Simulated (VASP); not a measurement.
# ErZnH (P3m1) in VASP: single point with PBE

Aim: the single point of ErZnH with PBE.

Everything below comes from runs of VASP 6.6.1. Logs are shortened: lines on timing, memory, paths and dates and some standing lists are left out, and cuts for length are marked.

### 1 The cell of the first run

The structure is trigonal, space group P3m1 (No. 156). Conventional cell: a = 3.929 Å, b = 3.929 Å, c = 6.417 Å, α = 90.00°, β = 90.00°, γ = 120.00°. Er (site symmetry 3m) has 3 H at 2.78 Å and 3 Zn at 2.78 Å within 3.7 Å. Within 3.7 Å of H (site symmetry 3m) lie 3 Er at 2.78 Å. Within 3.7 Å of Zn (site symmetry 3m) lie 3 Er at 2.78 Å.

### 2 Single point, PBE, collinear spin, ferromagnetic start

Contents of INCAR:

```
SYSTEM = ErZnH
PREC     = Accurate       ! precision mode
ENCUT    = 600            ! plane-wave cutoff, eV
EDIFF    = 1E-6           ! SCF threshold, eV
ISMEAR   = -1             ! smearing method
SIGMA    = 0.05           ! smearing width, eV
LREAL    = .FALSE.        ! projectors in reciprocal space
LASPH    = .TRUE.         ! aspherical terms in the spheres
NELM     = 200            ! most SCF steps
ALGO     = Normal         ! electronic algorithm
ISIF     = 2              ! what is computed and relaxed
LWAVE    = .FALSE.        ! write WAVECAR
LCHARG   = .FALSE.        ! write CHGCAR
ISPIN    = 2              ! spin polarisation
MAGMOM   = 3 0 0          ! initial moments
LORBIT   = 11             ! projections on sites
LMAXMIX  = 6              ! l up to which the mixer works
GGA      = PE             ! functional
NBANDS   = 28             ! bands
GGA_COMPAT= .FALSE.
```

Contents of KPOINTS:

```
regular mesh
0
G
  5 5 3
  0 0 0
```

Contents of POSCAR:

```
ErZnH
1.0
    0.5706893703     -2.9224373284     -2.5639030256
    1.0799963813     -0.4395078373      3.7523810158
   -5.8031472117     -2.3564188155      1.3942383328
Er H Zn
1 1 1
Direct
    0.0000000000      0.0000000000      0.0000000000
    0.3333330000      0.6666670000      0.2500000000
    0.6666670000      0.3333330000      0.7500000000
```

Potentials or basis: VASP PAW PBE potentials, release 64 (Er, H, Zn).

On the command line:

```bash
$ cat potpaw_PBE.64/Er/POTCAR potpaw_PBE.64/H/POTCAR potpaw_PBE.64/Zn/POTCAR > POTCAR
$ mpirun -np 1 vasp_std > vasp.out
```

OUTCAR:

```text
SYSTEM = ErZnH
   PREC = Accurate
   ENCUT = 600
   EDIFF = 1E-6
   ISMEAR = -1
   LREAL = .FALSE.
   LASPH = .TRUE.
   NELM = 200
   ISIF = 2
   ISPIN = 2
   LORBIT = 11
   GGA = PE

 ion  position               nearest neighbor table
   1  0.000  0.000  0.000-   3 2.78   3 2.78   3 2.78
   2  0.333  0.667  0.250-
   3  0.667  0.333  0.750-   1 2.78   1 2.78   1 2.78

  LATTYP: Found a hexagonal cell.
 ALAT       =     3.9293670000
 C/A-ratio  =     1.6329930495

  Lattice vectors:

 A1 = (   0.5706893703,  -2.9224373284,  -2.5639030256)
 A2 = (   1.0799963813,  -0.4395078373,   3.7523810158)
 A3 = (  -5.8031472117,  -2.3564188155,   1.3942383328)

Analysis of symmetry for initial positions (statically):
=====================================================================
 Subroutine PRICEL returns:
 Original cell was already a primitive cell.

 Routine SETGRP: Setting up the symmetry group for a
 hexagonal supercell.

 Subroutine GETGRP returns: Found  6 space group operations
 (whereof  6 operations were pure point group operations)
 out of a pool of 24 trial point group operations.

The static configuration has the point symmetry C_3v.

Analysis of symmetry for dynamics (positions and initial velocities):
=====================================================================
 Subroutine PRICEL returns:
 Original cell was already a primitive cell.

 Routine SETGRP: Setting up the symmetry group for a
 hexagonal supercell.

 Subroutine GETGRP returns: Found  6 space group operations
 (whereof  6 operations were pure point group operations)
 out of a pool of 24 trial point group operations.

The dynamic configuration has the point symmetry C_3v.

Analysis of structural, dynamic, and magnetic symmetry:
=====================================================================
 Subroutine PRICEL returns:
 Original cell was already a primitive cell.

 Routine SETGRP: Setting up the symmetry group for a
 hexagonal supercell.

 Subroutine GETGRP returns: Found  6 space group operations
 (whereof  6 operations were pure point group operations)
 out of a pool of 24 trial point group operations.

The overall configuration has the point symmetry C_3v.

 Subroutine INISYM returns: Found  6 space group operations
 (whereof  6 operations are pure point group operations),
 and found     1 'primitive' translations

----------------------------------------------------------------------------------------

                                     Primitive cell

  volume of cell :      85.7991

  direct lattice vectors                    reciprocal lattice vectors
     0.570689370 -2.922437328 -2.563903026     0.095914803 -0.271347780 -0.059388190
     1.079996381 -0.439507837  3.752381016     0.117905724 -0.164139622  0.213336970
    -5.803147212 -2.356418816  1.394238333    -0.140945018 -0.057231960  0.033862823

  length of vectors
     3.929367000  3.929366693  6.416629000     0.293864296  0.293864319  0.155845071

  position of ions in fractional coordinates (direct lattice)
     0.000000000  0.000000000  0.000000000
     0.333333000  0.666667000  0.250000000
     0.666667000  0.333333000  0.750000000

  ion indices of the primitive-cell ions
   primitive index   ion index
                 1           1
                 2           2
                 3           3

----------------------------------------------------------------------------------------

 KPOINTS: regular mesh

Automatic generation of k-mesh.
 Grid dimensions read from file:
 generate k-points for:    5    5    3

 Generating k-lattice:

  Cartesian coordinates                     Fractional coordinates (reciprocal lattice)
     0.019182961 -0.054269556 -0.011877638     0.200000000  0.000000000  0.000000000
     0.023581145 -0.032827924  0.042667394     0.000000000  0.200000000 -0.000000000
    -0.046981673 -0.019077320  0.011287608     0.000000000  0.000000000  0.333333333

  Length of vectors
     0.058772859  0.058772864  0.051948357

  Shift w.r.t. Gamma in fractional coordinates (k-lattice)
     0.000000000  0.000000000  0.000000000

 Subroutine IBZKPT returns following result:
 ===========================================

 Found     12 irreducible k-points:

 Following reciprocal coordinates:
            Coordinates               Weight
  0.000000  0.000000  0.000000      1.000000
  0.200000 -0.000000 -0.000000      6.000000
  0.400000  0.000000 -0.000000      6.000000
  0.200000  0.200000 -0.000000      6.000000
  0.400000  0.200000  0.000000      6.000000
  0.000000 -0.000000  0.333333      2.000000
  0.200000 -0.000000  0.333333      6.000000
 -0.000000  0.200000  0.333333      6.000000
  0.400000 -0.000000  0.333333      6.000000
  0.000000  0.400000  0.333333      6.000000
  0.200000  0.200000  0.333333     12.000000
  0.400000  0.200000  0.333333     12.000000
   k-points           NKPTS =     12   k-points in BZ     NKDIM =     12   number of bands    NBANDS=     28
   number of dos      NEDOS =    301   number of ions     NIONS =      3
   total plane-waves  NPLWV =  55296
   dimension x,y,z NGX =    32 NGY =   32 NGZ =   54
   dimension x,y,z NGXF=    64 NGYF=   64 NGZF=  108
   ions per type =               1   1   1
   NGX,Y,Z   is equivalent  to a cutoff of  13.54, 13.54, 13.99 a.u.
   NGXF,Y,Z  is equivalent  to a cutoff of  27.08, 27.08, 27.98 a.u.
 SYSTEM =  ErZnH
   PREC   = accura    normal or accurate (medium, high low for compatibility)
   ISTART =      0    job   : 0-new  1-cont  2-samecut
   ICHARG =      2    charge: 1-file 2-atom 10-const
   ISPIN  =      2    spin polarized calculation?
   LNONCOLLINEAR =      F non collinear calculations
   LSORBIT =      F    spin-orbit coupling
   LASPH  =      T    aspherical Exc in radial PAW
   ENCUT  =  600.0 eV  44.10 Ry    6.64 a.u.   7.85  7.85 12.82*2*pi/ulx,y,z
   NELM   =    200;   NELMIN=  2; NELMDL= -5     # of ELM steps
   EDIFF  = 0.1E-05   stopping-criterion for ELM
   LREAL  =      F    real-space projection
   EDIFFG = 0.1E-04   stopping-criterion for IOM
   NSW    =      0    number of steps for IOM
   IBRION =     -1    ionic relax: 0-MD 1-quasi-New 2-CG
   NFREE  =      0    steps in history (QN), initial steepest desc. (CG)
   ISIF   =      2    stress and relaxation
   ISYM   =      2    0-nonsym 1-usesym 2-fastsym
   POTIM  = 0.5000    time-step for ionic-motion
   TEBEG  =    0.0;   TEEND  =   0.0 temperature during run
   PSTRESS=    0.0 pullay stress
   NELECT =      35.0000    total number of electrons
   NUPDOWN=      -1.0000    fix difference up-down
   EMIN   =  10.00;   EMAX   =-10.00  energy-range for DOS
   EFERMI =   0.00;   METHOD = LEGACY
   ISMEAR =    -1;   SIGMA  =   0.05  broadening in eV -4-tet -1-fermi 0-gaus
   EFERMI_NEDOS =   21; number of points for ismear=-14 and -15
   IALGO  =     38    algorithm
   IMIX   =      4    mixing-type and parameters
     AMIX     =   0.40;   BMIX     =  1.00
     AMIX_MAG =   1.60;   BMIX_MAG =  1.00
  volume/ion in A,a.u.               =      28.60       193.00
  Fermi-wavevector in a.u.,A,eV,Ry     =   1.214143  2.294398 20.056947  1.474144
  Thomas-Fermi vector in A             =   2.349573
   LORBIT       =     11    0 simple, 1 ext, 2 COOP (PROOUT), +10 PAW based schemes
   GGA     = PE    functional components
   LHFCALC =     F    Hartree Fock is set to
   AEXX    =    0.0000 exact exchange contribution
   IVDW    =     0    specifies the selected vdW correction
   LEPSILON=     F    determine dielectric tensor
   LRPA    =     F    only Hartree local field effects (RPA)
 spin polarized calculation
  energy-cutoff  :      600.00
  volume of cell :       85.80
 maximum number of plane-waves:      2888
 NGX is ok and might be reduce to    32
   NGX = 15   NGY = 15   NGZ = 25

 number of electron      35.0000001 magnetization       2.3755655

 Free energy of the ion-electron system (eV)
  ---------------------------------------------------
  ext. energy  EPLUGINS =         0.00000000
  ---------------------------------------------------
  free energy    TOTEN  =        -8.48943348 eV

  energy without entropy =       -8.42532078  energy(sigma->0) =       -8.45737713

 E-fermi :  -0.1685     XC(G=0):  -7.8159

 val. band max:       -0.1708630946   @ k =  -0.0000   0.2000   0.3333
 cond. band min:      -0.1427555655   @ k =   0.2000  -0.0000   0.3333
 fundamental gap:      0.0281075291
 Fermi energy:        -0.1684939335

 spin component 1

 k-point     1 :       0.0000    0.0000    0.0000
  band No.  band energies     occupation
      1     -49.7510      1.00000
      2     -23.8552      1.00000
      3     -23.8257      1.00000
      4     -23.8256      1.00000
      5      -7.5979      1.00000
      6      -7.5768      1.00000
[... 20 lines left out ...]
     27       8.0177      0.00000
[... 318 lines left out ...]
      5      -7.5769      1.00000
      6      -7.5688      1.00000
[... 20 lines left out ...]
     27       6.2636      0.00000
     28       7.9999      0.00000
 Fermi energy:        -0.1684939335

 spin component 2

 k-point     1 :       0.0000    0.0000    0.0000
  band No.  band energies     occupation
      1     -48.6877      1.00000
      2     -23.1337      1.00000
      3     -23.0662      1.00000
      4     -23.0662      1.00000
      5      -7.6015      1.00000
      6      -7.5782      1.00000
[... 20 lines left out ...]
     27       8.0930      0.00000
[... 319 lines left out ...]
      6      -7.5716      1.00000
[... 20 lines left out ...]
     27       6.4758      0.00000
     28       8.1087      0.00000

------------------------ aborting loop because EDIFF is reached ----------------------------------------

  FORCE on cell =-STRESS in cart. coord.  units (eV):
  Direction    XX          YY          ZZ          XY          YZ          ZX
  --------------------------------------------------------------------------------------
  -------------------------------------------------------------------------------------
  Total       -0.2961775     -0.9111361     -0.9900470      0.2990114     -0.0718394     -0.1769181
  in kB       -5.5306993    -17.0141866    -18.4877361      5.5836174     -1.3414992     -3.3036967
  external PRESSURE =     -13.6775407 kB  Pullay stress =       0.0000000 kB

 VOLUME and BASIS-vectors are now :
 -----------------------------------------------------------------------------
  energy-cutoff  :      600.00
  volume of cell :       85.80
      direct lattice vectors                 reciprocal lattice vectors
     0.570689370 -2.922437328 -2.563903026     0.095914803 -0.271347780 -0.059388190
     1.079996381 -0.439507837  3.752381016     0.117905724 -0.164139622  0.213336970
    -5.803147212 -2.356418816  1.394238333    -0.140945018 -0.057231960  0.033862823

 POSITION                                       TOTAL-FORCE (eV/Angst)
 -----------------------------------------------------------------------------------
      0.00000      0.00000      0.00000        -2.212074     -0.898232      0.531463
     -0.54056     -1.85625      1.99551         0.967116      0.392706     -0.232355
     -3.61190     -3.86211      0.58720         1.244958      0.505526     -0.299108
 -----------------------------------------------------------------------------------
    total drift:                               -0.000460     -0.000046      0.000506

  FREE ENERGIE OF THE ION-ELECTRON SYSTEM (eV)
  ---------------------------------------------------
  free  energy   TOTEN  =        -8.4894334787 eV

  energy  without entropy=       -8.4253207773  energy(sigma->0) =       -8.45737713

 total charge

# of ion       s       p       d       f       tot
--------------------------------------------------
    1        2.087   5.777   0.318  11.432  19.614
    2        0.455   0.001   0.000   0.000   0.456
    3        0.797   0.233   9.706   0.000  10.736
--------------------------------------------------
tot          3.339   6.012  10.024  11.432  30.806

 magnetization (x)

# of ion       s       p       d       f       tot
--------------------------------------------------
    1        0.001  -0.020   0.016   2.371   2.368
    2       -0.004   0.000   0.000   0.000  -0.004
    3       -0.003  -0.008  -0.001   0.000  -0.011
--------------------------------------------------
tot         -0.006  -0.028   0.015   2.371   2.352
```

It took 3.4 min on 1 thread of AMD EPYC 7R43 (Zen 3), shared host; peak memory 0.26 GiB.

Results:

```
Free energy                                           : -8.4894 eV
Pressure                                              : -1.4 GPa
Largest force                                         : 2.446 eV/Å
Net moment                                            : 2.38 μB per cell
Site moments                                          : Er +2.37; H -0.00; Zn -0.01 μB
Valence electrons inside the program's atomic spheres : Er 19.61; H 0.46; Zn 10.74
```

Forces in eV/Å, atoms in the order of the input:
```
Er  -2.212 -0.898  0.531
H    0.967  0.393 -0.232
Zn   1.245  0.506 -0.299
```

Caveat: the k points lie up to 0.37 Å⁻¹ apart; the magnetic or orbital state may not be the lowest; spin-orbit coupling is left out, which moves the levels of the heavy elements; semilocal functionals describe open f shells poorly, which spoils levels, moments and volumes; forces of over 1 eV/Å act on the atoms, so gaps and moduli don't describe the material at rest. The state reached can hang on the start; a lower one may exist.
